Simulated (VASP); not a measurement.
C, 2 atoms in the cell. Symmetry: P6_3/mmc, No. 194, hexagonal system. Conventional cell: a = 2.158 Å, b = 2.158 Å, c = 3.588 Å, α = 90.00°, β = 90.00°, γ = 120.00°. Within 2.9 Å of C (site symmetry -6m2) lie 12 C at 2.16 to 2.18 Å. 

* Program: VASP 6.6.1
* Task: electric field gradients
* Functional: LDA
* Potentials or basis: VASP PAW LDA potentials, release 64 (C)
* Cutoff: 520 eV
* k mesh: 17 × 17 × 9
* Occupations: fermi-dirac, width 0.03 eV
* Spin: no spin polarisation
* Dipole correction: no
* Further INCAR settings: ALGO = Normal; EDIFF = 1e-08; NBANDS = 11

Potentials or basis: VASP PAW LDA potentials, release 64 (C).

Run with:

```console
$ cat potpaw_LDA.64/C/POTCAR > POTCAR
$ mpirun -np 1 vasp_std > vasp.out
```

Hardware: 1 thread of Intel Xeon 8481C (shared host).

Problem. How long does it take, and how much memory?

Solution. Run time: 14 s on 1 thread of Intel Xeon 8481C, on a shared host, peak memory 0.13 GiB. Counts: scf iterations 10, k points 165.
